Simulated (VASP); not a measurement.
# Zn (P6_3/mmc) in VASP: single point with r2SCAN

Aim: the single point of Zn with r2SCAN.

Everything below comes from runs of VASP 6.6.1. Logs are shortened: lines on timing, memory, paths and dates and some standing lists are left out, and cuts for length are marked.

## 1. The cell of the first run

The structure is hexagonal, space group P6_3/mmc (No. 194). Conventional cell: a = 2.615 Å, b = 2.615 Å, c = 4.865 Å, α = 90.00°, β = 90.00°, γ = 120.00°. Zn (site symmetry -6m2) has 12 Zn at 2.62 to 2.86 Å within 3.5 Å.

## 2. Single point, r2SCAN

The input, POSCAR:

```
Zn
1.0
    2.6154607829      0.0000000000      0.0000000000
   -1.3077303914      2.2650554806      0.0000000000
    0.0000000000      0.0000000000      4.8645609607
Zn
2
Direct
    0.3333333333      0.6666666667      0.2500000000
    0.6666666667      0.3333333333      0.7500000000
```

The input, INCAR.step1:

```
  ALGO = Normal
  EDIFF = 1E-5
  ENCUT = 550
  GGA = PE
  GGA_COMPAT = F
  ISMEAR = -1
  LASPH = T
  LCHARG = F
  LREAL = F
  LWAVE = T
  NBANDS = 19
  NELM = 120
  PREC = Accurate
  SIGMA = 0.05
```

The input, INCAR.step2:

```
  ALGO = Normal
  EDIFF = 1E-6
  ENCUT = 550
  GGA_COMPAT = F
  ISIF = 2
  ISMEAR = -1
  ISTART = 1
  LASPH = T
  LCHARG = T
  LELF = T
  LMIXTAU = T
  LREAL = F
  LVHAR = T
  LWAVE = F
  METAGGA = R2SCAN
  NBANDS = 19
  NELM = 120
  PREC = Accurate
  SIGMA = 0.05
```

The input, KPOINTS:

```
k-points
0
Gamma
  10 10 5
```

Potentials or basis: VASP PAW PBE potentials, release 64 (Zn).

Command:

```console
$ cat potpaw_PBE.64/Zn/POTCAR > POTCAR
$ cp INCAR.step1 INCAR
$ mpirun -np 1 vasp_std > vasp.out
$ cp INCAR.step2 INCAR
$ mpirun -np 1 vasp_std > vasp.out
```

OUTCAR:

```text
EDIFF = 1E-6
   ENCUT = 550
   ISIF = 2
   ISMEAR = -1
   ISTART = 1
   LASPH = T
   LREAL = F
   METAGGA = R2SCAN
   NELM = 120
   PREC = Accurate

 ion  position               nearest neighbor table
   1  0.333  0.667  0.250-   2 2.86   2 2.86   2 2.86   2 2.86   2 2.86   2 2.86
   2  0.667  0.333  0.750-   1 2.86   1 2.86   1 2.86   1 2.86   1 2.86   1 2.86

  LATTYP: Found a hexagonal cell.
 ALAT       =     2.6154607829
 C/A-ratio  =     1.8599250245

  Lattice vectors:

 A1 = (   2.6154607829,   0.0000000000,   0.0000000000)
 A2 = (  -1.3077303914,   2.2650554806,   0.0000000000)
 A3 = (   0.0000000000,   0.0000000000,   4.8645609607)

Analysis of symmetry for initial positions (statically):
=====================================================================
 Subroutine PRICEL returns:
 Original cell was already a primitive cell.

 Routine SETGRP: Setting up the symmetry group for a
 hexagonal supercell.

 Subroutine GETGRP returns: Found 24 space group operations
 (whereof 12 operations were pure point group operations)
 out of a pool of 24 trial point group operations.

The static configuration has the point symmetry D_3d.
 The point group associated with its full space group is D_6h.

Analysis of symmetry for dynamics (positions and initial velocities):
=====================================================================
 Subroutine PRICEL returns:
 Original cell was already a primitive cell.

 Routine SETGRP: Setting up the symmetry group for a
 hexagonal supercell.

 Subroutine GETGRP returns: Found 24 space group operations
 (whereof 12 operations were pure point group operations)
 out of a pool of 24 trial point group operations.

The dynamic configuration has the point symmetry D_3d.
 The point group associated with its full space group is D_6h.

 Subroutine INISYM returns: Found 24 space group operations
 (whereof 12 operations are pure point group operations),
 and found     1 'primitive' translations

----------------------------------------------------------------------------------------

                                     Primitive cell

  volume of cell :      28.8185

  direct lattice vectors                    reciprocal lattice vectors
     2.615460783  0.000000000  0.000000000     0.382341806  0.220745145  0.000000000
    -1.307730391  2.265055481  0.000000000     0.000000000  0.441490290  0.000000000
     0.000000000  0.000000000  4.864560961     0.000000000  0.000000000  0.205568397

  length of vectors
     2.615460783  2.615460783  4.864560961     0.441490290  0.441490290  0.205568397

  position of ions in fractional coordinates (direct lattice)
     0.333333333  0.666666667  0.250000000
     0.666666667  0.333333333  0.750000000

  ion indices of the primitive-cell ions
   primitive index   ion index
                 1           1
                 2           2

----------------------------------------------------------------------------------------

 KPOINTS: k-points

Automatic generation of k-mesh.
 Grid dimensions read from file:
 generate k-points for:   10   10    5

 Generating k-lattice:

  Cartesian coordinates                     Fractional coordinates (reciprocal lattice)
     0.038234181  0.022074514  0.000000000     0.100000000  0.000000000  0.000000000
     0.000000000  0.044149029  0.000000000     0.000000000  0.100000000  0.000000000
     0.000000000  0.000000000  0.041113679     0.000000000  0.000000000  0.200000000

  Length of vectors
     0.044149029  0.044149029  0.041113679

  Shift w.r.t. Gamma in fractional coordinates (k-lattice)
     0.000000000  0.000000000  0.000000000

 Subroutine IBZKPT returns following result:
 ===========================================

 Found     42 irreducible k-points:

 Following reciprocal coordinates:
            Coordinates               Weight
  0.000000  0.000000  0.000000      1.000000
  0.100000 -0.000000  0.000000      6.000000
  0.200000 -0.000000  0.000000      6.000000
  0.300000 -0.000000  0.000000      6.000000
  0.400000 -0.000000  0.000000      6.000000
  0.500000  0.000000  0.000000      3.000000
[... 16 lines left out ...]
  0.300000  0.100000  0.200000     24.000000
  0.400000  0.100000  0.200000     24.000000
 [... further k-points ...]
   k-points           NKPTS =     42   k-points in BZ     NKDIM =     42   number of bands    NBANDS=     19
   number of dos      NEDOS =    301   number of ions     NIONS =      2
   total plane-waves  NPLWV =  16000
   dimension x,y,z NGX =    20 NGY =   20 NGZ =   40
   dimension x,y,z NGXF=    40 NGYF=   40 NGZF=   80
   ions per type =               2
   NGX,Y,Z   is equivalent  to a cutoff of  12.71, 12.71, 13.67 a.u.
   NGXF,Y,Z  is equivalent  to a cutoff of  25.43, 25.43, 27.34 a.u.
 SYSTEM =  unknown system
   PREC   = accura    normal or accurate (medium, high low for compatibility)
   ISTART =      1    job   : 0-new  1-cont  2-samecut
   ICHARG =      0    charge: 1-file 2-atom 10-const
   ISPIN  =      1    spin polarized calculation?
   LNONCOLLINEAR =      F non collinear calculations
   LSORBIT =      F    spin-orbit coupling
   LASPH  =      T    aspherical Exc in radial PAW
   ENCUT  =  550.0 eV  40.42 Ry    6.36 a.u.   5.00  5.00  9.30*2*pi/ulx,y,z
   NELM   =    120;   NELMIN=  2; NELMDL=  0     # of ELM steps
   EDIFF  = 0.1E-05   stopping-criterion for ELM
   LREAL  =      F    real-space projection
   EDIFFG = 0.1E-04   stopping-criterion for IOM
   NSW    =      0    number of steps for IOM
   IBRION =     -1    ionic relax: 0-MD 1-quasi-New 2-CG
   NFREE  =      0    steps in history (QN), initial steepest desc. (CG)
   ISIF   =      2    stress and relaxation
   ISYM   =      2    0-nonsym 1-usesym 2-fastsym
   POTIM  = 0.5000    time-step for ionic-motion
   TEBEG  =    0.0;   TEEND  =   0.0 temperature during run
   PSTRESS=    0.0 pullay stress
   NELECT =      24.0000    total number of electrons
   NUPDOWN=      -1.0000    fix difference up-down
   EMIN   =  10.00;   EMAX   =-10.00  energy-range for DOS
   EFERMI =   0.00;   METHOD = LEGACY
   ISMEAR =    -1;   SIGMA  =   0.05  broadening in eV -4-tet -1-fermi 0-gaus
   EFERMI_NEDOS =   21; number of points for ismear=-14 and -15
   IALGO  =     38    algorithm
   IMIX   =      4    mixing-type and parameters
     AMIX     =   0.40;   BMIX     =  1.00
     AMIX_MAG =   1.60;   BMIX_MAG =  1.00
  volume/ion in A,a.u.               =      14.41        97.24
  Fermi-wavevector in a.u.,A,eV,Ry     =   1.540240  2.910631 32.277627  2.372339
  Thomas-Fermi vector in A             =   2.646355
   LORBIT       =      0    0 simple, 1 ext, 2 COOP (PROOUT), +10 PAW based schemes
   METAGGA = R2SCAN    functional components
   LHFCALC =     F    Hartree Fock is set to
   AEXX    =    0.0000 exact exchange contribution
   IVDW    =     0    specifies the selected vdW correction
   LEPSILON=     F    determine dielectric tensor
   LRPA    =     F    only Hartree local field effects (RPA)
 non-spin polarized calculation
  energy-cutoff  :      550.00
  volume of cell :       28.82
 maximum number of plane-waves:       858
 NGX is ok and might be reduce to    20

 number of electron      24.0000006 magnetization

 Free energy of the ion-electron system (eV)
  ---------------------------------------------------
  ext. energy  EPLUGINS =         0.00000000
  ---------------------------------------------------
  free energy    TOTEN  =       -17.81510449 eV

  energy without entropy =      -17.81229258  energy(sigma->0) =      -17.81369853

 E-fermi :   3.2308     XC(G=0): -12.9587

 val. band max:        3.1644493869   @ k =   0.1000  -0.0000   0.2000
 cond. band min:       3.3184433126   @ k =   0.4000  -0.0000   0.0000
 fundamental gap:      0.1539939257
 Fermi energy:         3.2307523542

 k-point     1 :       0.0000    0.0000    0.0000
  band No.  band energies     occupation
      1      -7.9443      2.00000
      2      -5.8604      2.00000
      3      -5.0315      2.00000
      4      -4.7603      2.00000
      5      -4.7603      2.00000
      6      -4.7036      2.00000
[... 11 lines left out ...]
     18      24.0784      0.00000
     19      24.1882      0.00000

 k-point     2 :       0.1000   -0.0000    0.0000
  band No.  band energies     occupation
      1      -7.6229      2.00000
      2      -5.7202      2.00000
      3      -5.0010      2.00000
      4      -4.7914      2.00000
      5      -4.7362      2.00000
      6      -4.6832      2.00000
[... 11 lines left out ...]
     18      22.4524      0.00000
     19      24.7118      0.00000

 k-point     3 :       0.2000   -0.0000    0.0000
  band No.  band energies     occupation
      1      -6.7139      2.00000
      2      -5.4426      2.00000
      3      -4.9609      2.00000
      4      -4.8506      2.00000
      5      -4.7526      2.00000
      6      -4.6686      2.00000
[... 11 lines left out ...]
     18      20.5621      0.00000
     19      20.6791      0.00000

 k-point     4 :       0.3000   -0.0000    0.0000
  band No.  band energies     occupation
      1      -5.7207      2.00000
      2      -5.4141      2.00000
      3      -5.0772      2.00000
      4      -4.8234      2.00000
      5      -4.6691      2.00000
      6      -4.6260      2.00000
[... 11 lines left out ...]
     18      19.5936      0.00000
     19      21.6650      0.00000

 k-point     5 :       0.4000   -0.0000    0.0000
  band No.  band energies     occupation
      1      -5.5801      2.00000
      2      -5.4926      2.00000
      3      -5.2760      2.00000
      4      -4.7482      2.00000
      5      -4.6649      2.00000
      6      -4.5793      2.00000
[... 11 lines left out ...]
     18      19.0069      0.00000
     19      20.8379      0.00000
[... 334 lines left out ...]
      2      -5.4889      2.00000
      3      -4.9759      2.00000
      4      -4.8572      2.00000
      5      -4.8430      2.00000
      6      -4.6470      2.00000
[... 11 lines left out ...]
     18      20.1191      0.00000
     19      24.4446      0.00000

 k-point    22 :       0.2000    0.1000    0.2000
  band No.  band energies     occupation
      1      -5.7876      2.00000
      2      -5.2669      2.00000
      3      -5.0186      2.00000
      4      -4.9232      2.00000
      5      -4.9125      2.00000
      6      -4.6995      2.00000
[... 11 lines left out ...]
     18      18.2078      0.00000
     19      21.0034      0.00000

 k-point    23 :       0.3000    0.1000    0.2000
  band No.  band energies     occupation
      1      -5.4601      2.00000
      2      -5.3716      2.00000
      3      -5.1330      2.00000
      4      -4.9704      2.00000
      5      -4.6770      2.00000
      6      -4.5183      2.00000
[... 11 lines left out ...]
     18      16.9766      0.00000
     19      19.5237      0.00000

 k-point    24 :       0.4000    0.1000    0.2000
  band No.  band energies     occupation
      1      -5.5035      2.00000
      2      -5.4831      2.00000
      3      -5.2136      2.00000
      4      -4.9728      2.00000
      5      -4.6463      2.00000
      6      -4.4706      2.00000
[... 11 lines left out ...]
     18      16.3218      0.00000
     19      20.9190      0.00000

 [... further k-points ...]

------------------------ aborting loop because EDIFF is reached ----------------------------------------

  FORCE on cell =-STRESS in cart. coord.  units (eV):
  Direction    XX          YY          ZZ          XY          YZ          ZX
  --------------------------------------------------------------------------------------
  -------------------------------------------------------------------------------------
  Total        0.0452342      0.0452342      0.0754633      0.0000000     -0.0000000      0.0000000
  in kB        2.5148171      2.5148171      4.1954216      0.0000000     -0.0000000      0.0000000
  external PRESSURE =       3.0750186 kB  Pullay stress =       0.0000000 kB

 VOLUME and BASIS-vectors are now :
 -----------------------------------------------------------------------------
  energy-cutoff  :      550.00
  volume of cell :       28.82
      direct lattice vectors                 reciprocal lattice vectors
     2.615460783  0.000000000  0.000000000     0.382341806  0.220745145  0.000000000
    -1.307730391  2.265055481  0.000000000     0.000000000  0.441490290  0.000000000
     0.000000000  0.000000000  4.864560961     0.000000000  0.000000000  0.205568397

 POSITION                                       TOTAL-FORCE (eV/Angst)
 -----------------------------------------------------------------------------------
     -0.00000      1.51004      1.21614        -0.000000     -0.000000      0.000000
      1.30773      0.75502      3.64842         0.000000      0.000000      0.000000
 -----------------------------------------------------------------------------------
    total drift:                               -0.000000      0.000000      0.000000

  FREE ENERGIE OF THE ION-ELECTRON SYSTEM (eV)
  ---------------------------------------------------
  free  energy   TOTEN  =       -17.8151044922 eV

  energy  without entropy=      -17.8122925756  energy(sigma->0) =      -17.81369853
```

Run time: 61 s. Hardware: 1 thread of Intel Xeon 8481C, shared host; peak memory 0.16 GiB.

Results:

- Free energy: -17.8151 eV
- Pressure: 0.3 GPa
- Band gap on the k mesh: zero (bands 12 and 13 overlap by 4.22 eV)

Levels at points of the mesh, in eV from the Fermi level:
| k point | band 10 | band 11 | band 12 | band 13 | band 14 | band 15 |
| --- | --- | --- | --- | --- | --- | --- |
| (0.00, 0.00, 0.00) | -7.34 | -7.34 | -3.95 | -2.96 | 14.96 | 18.58 |
| (0.50, 0.00, 0.00) | -7.11 | -3.03 | -2.12 | 3.09 | 3.96 | 4.91 |

Caveat: the PAW data sets were made with another functional, which shifts forces and pressure a little.

The gap in the log of VASP goes by the Fermi energy; the results here count the filled bands.